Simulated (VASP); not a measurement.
Input of a VASP 6.6.1 run:

INCAR

```
SYSTEM = Zn
ALGO = Normal
EDIFF = 1E-6
ENCUT = 400
GGA = PE
GGA_COMPAT = .False.
ISIF = 2
ISMEAR = 0
ISYM = 0
LASPH = .True.
LCHARG = .False.
LREAL = .False.
LWAVE = .False.
NBANDS = 12
NELM = 120
NELMDL = -8
PREC = Accurate
SIGMA = 0.005
```

The input KPOINTS:

```
k-points
0
Gamma
  1 1 1
  0 0 0
```

File POSCAR:

```
Zn
1.0
   15.0000000000      0.0000000000      0.0000000000
    0.0000000000     15.5000000000      0.0000000000
    0.0000000000      0.0000000000     16.0000000000
Zn
1
Direct
    0.5000000000      0.5000000000      0.5000000000
```

Potentials or basis: VASP PAW PBE potentials, release 64 (Zn).

Launch:

```console
$ cat potpaw_PBE.64/Zn/POTCAR > POTCAR
$ mpirun -np 1 vasp_gam > vasp.out
```

Problem. Estimate the gap between the frontier levels.

Solution. 4.87 eV.

Time and hardware: the PBE single point behind this needed 2.3 min of wall time on one MPI rank of Intel Xeon (Emerald Rapids). The host was shared with other jobs, which can slow a run.
